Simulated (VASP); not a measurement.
Set up this calculation in VASP 6.6.1, as the native input.

| Quantity | Value |
| --- | --- |
| Task | relaxation of cell and atoms |
| Functional | PBEsol |
| Potentials or basis | VASP PAW PBE potentials, release 64 (Lu, H) |
| Cutoff | 600 eV |
| k mesh | 11 × 11 × 11 |
| Occupations | fermi-dirac, width 0.1 eV |
| Spin | no spin polarisation |
| Target pressure | 5 GPa |
| Dipole correction | no |
| Further INCAR settings | ALGO = Normal; EDIFF = 1e-07; IBRION = 2; EDIFFG = -0.02; NSW = 80; ISIF = 3 |

The structure of LuH2 lies in POSCAR:

```
LuH2
1.0
    0.0000000000      2.5165000000      2.5165000000
    2.5165000000      0.0000000000      2.5165000000
    2.5165000000      2.5165000000      0.0000000000
Lu H
1 2
Direct
    0.0000000000      0.0000000000      0.0000000000
    0.2500000000      0.2500000000      0.2500000000
    0.7500000000      0.7500000000      0.7500000000
```

One way to write it, as run:

INCAR

```
SYSTEM = LuH2
ALGO     = Normal         ! electronic algorithm
EDIFF    = 1E-7           ! SCF threshold, eV
EDIFFG   = -0.02          ! ionic threshold
ENCUT    = 600            ! plane-wave cutoff, eV
GGA      = PS             ! functional
GGA_COMPAT= .False.      
IBRION   = 2              ! ionic algorithm
ISIF     = 3              ! what is computed and relaxed
ISMEAR   = -1             ! smearing method
LASPH    = .True.         ! aspherical terms in the spheres
LCHARG   = .False.        ! write CHGCAR
LREAL    = .False.        ! projectors in reciprocal space
LWAVE    = .False.        ! write WAVECAR
NELM     = 120            ! most SCF steps
NELMIN   = 4            
NSW      = 80             ! ionic steps
PREC     = Accurate       ! precision mode
PSTRESS  = 50.0         
SIGMA    = 0.1            ! smearing width, eV
```

KPOINTS

```
k-points
0
Gamma
  11 11 11
  0 0 0
```

Potentials or basis: VASP PAW PBE potentials, release 64 (Lu, H).

Run with:

```bash
$ cat potpaw_PBE.64/Lu/POTCAR potpaw_PBE.64/H/POTCAR > POTCAR
$ mpirun -np 1 vasp_std > vasp.out
```

It gave:

```yaml
Relaxed_volume: 9.74 Å³/atom
Relaxed_cell: a = 3.457 Å, b = 3.457 Å, c = 3.457 Å, α = 60.00°, β = 60.00°, γ = 60.00°
Space_group_after_relaxing_to_0.1_Å: Fm-3m (No. 225)
Energy_change_on_relaxing_the_run_minimises_the_enthalpy: +2.1 meV/atom
Ionic_steps: 3
Pressure_after_relaxing: 5.0 GPa
Band_gap_on_the_k_mesh: zero (an odd number of electrons rules out a gap without spin polarisation)
```

Caveat: the cell is relaxed towards a set pressure, so the run minimises the enthalpy, not the energy; the PAW data sets were made with another functional, which shifts forces and pressure a little; spin-orbit coupling is left out, which moves the levels of the heavy elements; an odd number of electrons without spin polarisation forces a metal; a magnetic or distorted state may lie lower.

Run time: 2.7 min on 1 thread of Intel Xeon 8259CL, with other jobs on the host, peak memory 0.2 GiB.
